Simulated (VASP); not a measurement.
# HfO2 in VASP: settings compared

The runs below take HfO2 through single point, with PBE, r2SCAN.

Program: VASP 6.6.1. These are calculated values, not measurements. Logs are shortened: lines on timing, memory, paths and dates and some standing lists are left out, and cuts for length are marked.

## (1) The cell of the first run

The cell holds a slab with vacuum, 3 atoms: a = 3.096 Å, b = 3.096 Å, c = 29.684 Å, α = 90.00°, β = 90.00°, γ = 120.00°.

## (2) Single point, PBE

File INCAR:

```
ALGO = Normal
DIPOL = 0.5 0.5 0.303
EDIFF = 1E-7
ENCUT = 520
GGA = PE
IDIPOL = 3
ISIF = 2
ISMEAR = 0
LASPH = T
LCHARG = F
LDIPOL = T
LREAL = F
LWAVE = F
NBANDS = 18
NELM = 60
PREC = Accurate
SIGMA = 0.01
```

File KPOINTS:

```
k-points
0
Gamma
  9 9 1
```

File POSCAR:

```
HfO2
1.0
    3.0960358552      0.0000000000      0.0000000000
   -1.5480179276      2.6812457016      0.0000000000
    0.0000000000      0.0000000000     29.6840926408
Hf O
1 2
Direct
    0.3333333333      0.6666666667      0.3031926934
    0.6666666667      0.3333333333      0.3420346023
    0.6666666667      0.3333333333      0.2643507846
```

Potentials or basis: VASP PAW PBE potentials, release 64 (Hf_pv, O).

Run with:

```bash
$ cat potpaw_PBE.64/Hf_pv/POTCAR potpaw_PBE.64/O/POTCAR > POTCAR
$ mpirun -np 1 vasp_std > vasp.out
```

OUTCAR:

```text
EDIFF = 1E-7
   ENCUT = 520
   GGA = PE
   ISIF = 2
   ISMEAR = 0
   LASPH = T
   LREAL = F
   NELM = 60
   PREC = Accurate

 ion  position               nearest neighbor table
   1  0.333  0.667  0.303-   3 2.13   3 2.13   3 2.13   2 2.13   2 2.13   2 2.13
   2  0.667  0.333  0.342-   1 2.13   1 2.13   1 2.13
   3  0.667  0.333  0.264-   1 2.13   1 2.13   1 2.13

  LATTYP: Found a hexagonal cell.
 ALAT       =     3.0960358552
 C/A-ratio  =     9.5877741826

  Lattice vectors:

 A1 = (   3.0960358552,   0.0000000000,   0.0000000000)
 A2 = (  -1.5480179276,   2.6812457016,   0.0000000000)
 A3 = (   0.0000000000,   0.0000000000,  29.6840926408)

Analysis of symmetry for initial positions (statically):
=====================================================================
 Subroutine PRICEL returns:
 Original cell was already a primitive cell.

 Routine SETGRP: Setting up the symmetry group for a
 hexagonal supercell.

 Subroutine GETGRP returns: Found 12 space group operations
 (whereof  6 operations were pure point group operations)
 out of a pool of 24 trial point group operations.

The static configuration has the point symmetry C_3v.
 The point group associated with its full space group is D_3h.

Analysis of symmetry for dynamics (positions and initial velocities):
=====================================================================
 Subroutine PRICEL returns:
 Original cell was already a primitive cell.

 Routine SETGRP: Setting up the symmetry group for a
 hexagonal supercell.

 Subroutine GETGRP returns: Found 12 space group operations
 (whereof  6 operations were pure point group operations)
 out of a pool of 24 trial point group operations.

The dynamic configuration has the point symmetry C_3v.
 The point group associated with its full space group is D_3h.

 Subroutine INISYM returns: Found 12 space group operations
 (whereof  6 operations are pure point group operations),
 and found     1 'primitive' translations

----------------------------------------------------------------------------------------

                                     Primitive cell

  volume of cell :     246.4146

  direct lattice vectors                    reciprocal lattice vectors
     3.096035855  0.000000000  0.000000000     0.322993675  0.186480485  0.000000000
    -1.548017928  2.681245702  0.000000000     0.000000000  0.372960971  0.000000000
     0.000000000  0.000000000 29.684092641     0.000000000  0.000000000  0.033688077

  length of vectors
     3.096035855  3.096035855 29.684092641     0.372960971  0.372960971  0.033688077

  position of ions in fractional coordinates (direct lattice)
     0.333333333  0.666666667  0.303192693
     0.666666667  0.333333333  0.342034602
     0.666666667  0.333333333  0.264350785

  ion indices of the primitive-cell ions
   primitive index   ion index
                 1           1
                 2           2
                 3           3

----------------------------------------------------------------------------------------

 KPOINTS: k-points

Automatic generation of k-mesh.
 Grid dimensions read from file:
 generate k-points for:    9    9    1

 Generating k-lattice:

  Cartesian coordinates                     Fractional coordinates (reciprocal lattice)
     0.035888186  0.020720054  0.000000000     0.111111111  0.000000000  0.000000000
     0.000000000  0.041440108  0.000000000     0.000000000  0.111111111  0.000000000
     0.000000000  0.000000000  0.033688077     0.000000000  0.000000000  1.000000000

  Length of vectors
     0.041440108  0.041440108  0.033688077

  Shift w.r.t. Gamma in fractional coordinates (k-lattice)
     0.000000000  0.000000000  0.000000000

 Subroutine IBZKPT returns following result:
 ===========================================

 Found     12 irreducible k-points:

 Following reciprocal coordinates:
            Coordinates               Weight
  0.000000  0.000000  0.000000      1.000000
  0.111111 -0.000000  0.000000      6.000000
  0.222222 -0.000000  0.000000      6.000000
  0.333333  0.000000  0.000000      6.000000
  0.444444 -0.000000  0.000000      6.000000
  0.111111  0.111111  0.000000      6.000000
  0.222222  0.111111  0.000000     12.000000
  0.333333  0.111111  0.000000     12.000000
  0.444444  0.111111  0.000000      6.000000
  0.222222  0.222222  0.000000      6.000000
  0.333333  0.222222  0.000000     12.000000
  0.333333  0.333333  0.000000      2.000000
   k-points           NKPTS =     12   k-points in BZ     NKDIM =     12   number of bands    NBANDS=     18
   number of dos      NEDOS =    301   number of ions     NIONS =      3
   total plane-waves  NPLWV = 129024
   dimension x,y,z NGX =    24 NGY =   24 NGZ =  224
   dimension x,y,z NGXF=    48 NGYF=   48 NGZF=  448
   ions per type =               1   2
   NGX,Y,Z   is equivalent  to a cutoff of  12.89, 12.89, 12.55 a.u.
   NGXF,Y,Z  is equivalent  to a cutoff of  25.77, 25.77, 25.09 a.u.
 SYSTEM =  unknown system
   PREC   = accura    normal or accurate (medium, high low for compatibility)
   ISTART =      0    job   : 0-new  1-cont  2-samecut
   ICHARG =      2    charge: 1-file 2-atom 10-const
   ISPIN  =      1    spin polarized calculation?
   LNONCOLLINEAR =      F non collinear calculations
   LSORBIT =      F    spin-orbit coupling
   LASPH  =      T    aspherical Exc in radial PAW
   ENCUT  =  520.0 eV  38.22 Ry    6.18 a.u.   5.76  5.76 55.19*2*pi/ulx,y,z
   NELM   =     60;   NELMIN=  2; NELMDL= -5     # of ELM steps
   EDIFF  = 0.1E-06   stopping-criterion for ELM
   LREAL  =      F    real-space projection
   EDIFFG = 0.1E-05   stopping-criterion for IOM
   NSW    =      0    number of steps for IOM
   IBRION =     -1    ionic relax: 0-MD 1-quasi-New 2-CG
   NFREE  =      0    steps in history (QN), initial steepest desc. (CG)
   ISIF   =      2    stress and relaxation
   ISYM   =      2    0-nonsym 1-usesym 2-fastsym
   POTIM  = 0.5000    time-step for ionic-motion
   TEBEG  =    0.0;   TEEND  =   0.0 temperature during run
   PSTRESS=    0.0 pullay stress
   NELECT =      22.0000    total number of electrons
   NUPDOWN=      -1.0000    fix difference up-down
   EMIN   =  10.00;   EMAX   =-10.00  energy-range for DOS
   EFERMI =   0.00;   METHOD = LEGACY
   ISMEAR =     0;   SIGMA  =   0.01  broadening in eV -4-tet -1-fermi 0-gaus
   EFERMI_NEDOS =   21; number of points for ismear=-14 and -15
   IALGO  =     38    algorithm
   IMIX   =      4    mixing-type and parameters
     AMIX     =   0.40;   BMIX     =  1.00
     AMIX_MAG =   1.60;   BMIX_MAG =  1.00
  volume/ion in A,a.u.               =      82.14       554.30
  Fermi-wavevector in a.u.,A,eV,Ry     =   0.731690  1.382693  7.284148  0.535370
  Thomas-Fermi vector in A             =   1.823969
   LORBIT       =      0    0 simple, 1 ext, 2 COOP (PROOUT), +10 PAW based schemes
   GGA     = PE    functional components
   LHFCALC =     F    Hartree Fock is set to
   AEXX    =    0.0000 exact exchange contribution
   IVDW    =     0    specifies the selected vdW correction
   LEPSILON=     F    determine dielectric tensor
   LRPA    =     F    only Hartree local field effects (RPA)
 non-spin polarized calculation
 Gauss-broadening in eV      SIGMA  =   0.01
  energy-cutoff  :      520.00
  volume of cell :      246.41
 maximum number of plane-waves:      6670
 NGX is ok and might be reduce to    24
   NGX = 11   NGY = 11   NGZ =111

 dipolmoment           0.000000      0.000000     -0.000003 electrons x Angstroem

 number of electron      21.9999999 magnetization

 dipolmoment           0.000000      0.000000      0.000001 electrons x Angstroem

 Free energy of the ion-electron system (eV)
  ---------------------------------------------------
  ext. energy  EPLUGINS =         0.00000000
  ---------------------------------------------------
  free energy    TOTEN  =       -28.13766009 eV

  energy without entropy =      -28.13766009  energy(sigma->0) =      -28.13766009

 E-fermi :  -6.4024     XC(G=0):  -2.0139

 val. band max:       -6.5476478712   @ k =   0.2222   0.1111   0.0000
 cond. band min:      -4.4585708572   @ k =   0.3333   0.2222   0.0000
 fundamental gap:      2.0890770139
 Fermi energy:        -6.4024379162

 k-point     1 :       0.0000    0.0000    0.0000
  band No.  band energies     occupation
      1     -36.4172      2.00000
      2     -36.0170      2.00000
      3     -36.0170      2.00000
      4     -24.4287      2.00000
      5     -22.2948      2.00000
      6     -11.0291      2.00000
[... 10 lines left out ...]
     17       0.3212      0.00000
     18       1.0705      0.00000

 k-point     2 :       0.1111   -0.0000    0.0000
  band No.  band energies     occupation
      1     -36.3876      2.00000
      2     -36.1505      2.00000
      3     -36.0418      2.00000
      4     -24.2634      2.00000
      5     -22.3645      2.00000
      6     -10.8355      2.00000
[... 10 lines left out ...]
     17       0.6109      0.00000
     18       1.4773      0.00000

 k-point     3 :       0.2222   -0.0000    0.0000
  band No.  band energies     occupation
      1     -36.4720      2.00000
      2     -36.3117      2.00000
      3     -36.1038      2.00000
      4     -23.8711      2.00000
      5     -22.5409      2.00000
      6     -10.8045      2.00000
[... 10 lines left out ...]
     17       1.3146      0.00000
     18       2.2569      0.00000

 k-point     4 :       0.3333    0.0000    0.0000
  band No.  band energies     occupation
      1     -36.8127      2.00000
      2     -36.2235      2.00000
      3     -36.1734      2.00000
      4     -23.4691      2.00000
      5     -22.7420      2.00000
      6     -11.1294      2.00000
[... 123 lines left out ...]
      4     -23.2751      2.00000
      5     -22.8205      2.00000
      6     -10.7055      2.00000
[... 10 lines left out ...]
     17       3.7336      0.00000
     18       4.1057      0.00000

 k-point    11 :       0.3333    0.2222    0.0000
  band No.  band energies     occupation
      1     -36.9177      2.00000
      2     -36.4609      2.00000
      3     -36.1391      2.00000
      4     -23.0778      2.00000
      5     -22.9135      2.00000
      6     -10.7059      2.00000
[... 10 lines left out ...]
     17       5.4480      0.00000
     18       5.6395      0.00000

 k-point    12 :       0.3333    0.3333    0.0000
  band No.  band energies     occupation
      1     -36.8593      2.00000
      2     -36.5954      2.00000
      3     -36.1234      2.00000
      4     -22.9991      2.00000
      5     -22.9415      2.00000
      6     -10.9533      2.00000
[... 10 lines left out ...]
     17       6.3996      0.00000
     18       6.5598      0.00000

------------------------ aborting loop because EDIFF is reached ----------------------------------------

 vacuum level on the upper side and lower side of the slab       (xc-potential included)        -0.008        -0.008

  FORCE on cell =-STRESS in cart. coord.  units (eV):
  Direction    XX          YY          ZZ          XY          YZ          ZX
  --------------------------------------------------------------------------------------
  -------------------------------------------------------------------------------------
  Total        0.6273943      0.6273943      0.6103180      0.0000000      0.0000000      0.0000000
  in kB        4.0792920      4.0792920      3.9682627      0.0000000      0.0000000      0.0000000
  external PRESSURE =       4.0422823 kB  Pullay stress =       0.0000000 kB

 VOLUME and BASIS-vectors are now :
 -----------------------------------------------------------------------------
  energy-cutoff  :      520.00
  volume of cell :      246.41
      direct lattice vectors                 reciprocal lattice vectors
     3.096035855  0.000000000  0.000000000     0.322993675  0.186480485  0.000000000
    -1.548017928  2.681245702  0.000000000     0.000000000  0.372960971  0.000000000
     0.000000000  0.000000000 29.684092641     0.000000000  0.000000000  0.033688077

 POSITION                                       TOTAL-FORCE (eV/Angst)
 -----------------------------------------------------------------------------------
     -0.00000      1.78750      9.00000         0.000000     -0.000000     -0.000000
      1.54802      0.89375     10.15299        -0.000000      0.000000      0.286329
      1.54802      0.89375      7.84701         0.000000      0.000000     -0.286329
 -----------------------------------------------------------------------------------
    total drift:                               -0.000000      0.000000      0.000072

  FREE ENERGIE OF THE ION-ELECTRON SYSTEM (eV)
  ---------------------------------------------------
  free  energy   TOTEN  =       -28.1376600904 eV

  energy  without entropy=      -28.1376600904  energy(sigma->0) =      -28.13766009

 vacuum level on the upper side and lower side of the slab         1.610         1.610
```

Wall time 73 s (1 thread of Intel Xeon Platinum 8259CL at 2.50GHz (Skylake/Cascade Lake), shared host); peak memory 0.35 GiB.

Results:

```
Free energy            : -28.1377 eV
Largest force          : 0.286 eV/Å
Band gap on the k mesh : 2.09 eV, indirect (least direct gap 2.13 eV)
```

Forces in eV/Å, atoms in the order of the input:
```
Hf   0.000  0.000  0.000
O    0.000  0.000  0.286
O    0.000  0.000 -0.286
```

Caveat: spin-orbit coupling is left out, which moves the levels of the heavy elements.

(Part 1 of 2 ends here.)
